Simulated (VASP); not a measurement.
A run of VASP 6.6.1 is set up as follows.

INCAR

```
SYSTEM = MgI2
PREC     = Accurate       ! precision mode
ENCUT    = 520            ! plane-wave cutoff, eV
EDIFF    = 1E-6           ! SCF threshold, eV
ISMEAR   = 0              ! smearing method
SIGMA    = 0.04           ! smearing width, eV
LREAL    = .FALSE.        ! projectors in reciprocal space
LASPH    = .TRUE.         ! aspherical terms in the spheres
NELM     = 120            ! most SCF steps
ALGO     = Normal         ! electronic algorithm
ISIF     = 2              ! what is computed and relaxed
LWAVE    = .FALSE.        ! write WAVECAR
LCHARG   = .FALSE.        ! write CHGCAR
LDIPOL   = .TRUE.       
IDIPOL   = 3            
DIPOL    = 0.5 0.5 0.412
GGA      = PS             ! functional
NBANDS   = 15             ! bands
GGA_COMPAT= .FALSE.      
NELMDL   = -8
```

Contents of KPOINTS:

```
regular mesh
0
G
  9 9 1
  0 0 0
```

Contents of POSCAR:

```
MgI2
1.0
    4.1939627130      0.0000000000      0.0000000000
   -2.0969813565      3.6320782520      0.0000000000
    0.0000000000      0.0000000000     22.0000000000
I Mg
2 1
Direct
    0.3333333333      0.6666666667      0.3370552166
    0.6666666766      0.3333333306      0.4866158529
    0.0000000034     -0.0000000027      0.4118473047
```

Potentials or basis: VASP PAW PBE potentials, release 64 (I, Mg).

The run is started by

```sh
$ cat potpaw_PBE.64/I/POTCAR potpaw_PBE.64/Mg/POTCAR > POTCAR
$ mpirun -np 1 vasp_std > vasp.out
```

(1) Predict the band gap on the k mesh.

(2) Estimate the largest force.

Answers

(1) 3.70 eV (least direct gap 4.01 eV).

(2) 0.007 eV/Å.

Caveat: the PAW data sets were made with another functional, which shifts forces and pressure a little; spin-orbit coupling is left out, which moves the levels of the heavy elements.

Cost: the PBEsol single point behind this (3 atoms in its input) took 2.7 min (wall time) on one MPI rank of Intel Xeon 8259CL. The host was shared with other jobs, which can slow a run.
